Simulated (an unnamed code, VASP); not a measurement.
TiSn3O8: VASP beside the unnamed code

```
Ti Sn O
1.0
     3.37094    0.00000    0.00000
     0.00000    7.28879    0.00000
     0.00000    0.00000    5.40045
Ti Sn O
1 3 8
Direct
  0.50000 0.00000 0.48743
  0.00000 0.75175 0.01761
  0.50000 0.50000 0.48904
  0.00000 0.24825 0.01761
  0.50000 0.75598 0.32855
  0.00000 0.00000 0.17599
  0.00000 0.00000 0.63835
  0.50000 0.76257 0.82204
  0.50000 0.24402 0.32855
  0.00000 0.50000 0.18638
  0.00000 0.50000 0.68641
  0.50000 0.23743 0.82204
```

Alike in both runs: task single point; functional PBE; k mesh 8 × 4 × 6; occupations fermi-dirac, width 0.02 eV; no spin polarisation.

|  | VASP | unnamed code |
| --- | --- | --- |
| version | VASP 6.6.1 | unnamed code |
| potentials or method | VASP PAW PBE potentials, release 64 (Ti_sv, Sn_d, O) | plane waves, PAW |
| plane-wave cutoff (eV) | 600 | 420 |
| valence electrons in the cell | 102 | 102 |

The unnamed code gave:

| Quantity | Value |
| --- | --- |
| gap on the k mesh at the Fermi level (eV) | 1.94 |
| pressure (GPa) | 7.6 |
| rms of the force components (eV/Å) | 0.122 |

**Question.** Estimate VASP's values.

**Answer.** gap on the k mesh at the Fermi level (eV): 1.93; pressure (GPa): 8.0; rms of the force components (eV/Å): 0.141.

The functional is the same, so the differences come from potentials, cutoffs and numerics.

Run times:

|  | VASP | unnamed code |
| --- | --- | --- |
| wall time | not given | 3.5 s |
| run on | 1 core | 2 threads |
| processor | Intel Xeon 8259CL | AMD EPYC 7R13 (Zen 3) |
| GPUs | none | 1 NVIDIA H100 GPU |
| launch command | `mpirun -np 1 vasp_std > vasp.out` | not recorded |

Each run was timed once on a host shared with other jobs, which can slow it. A time includes anything else that the run computed. The unnamed code was a development build. These times show the scale of the cost.
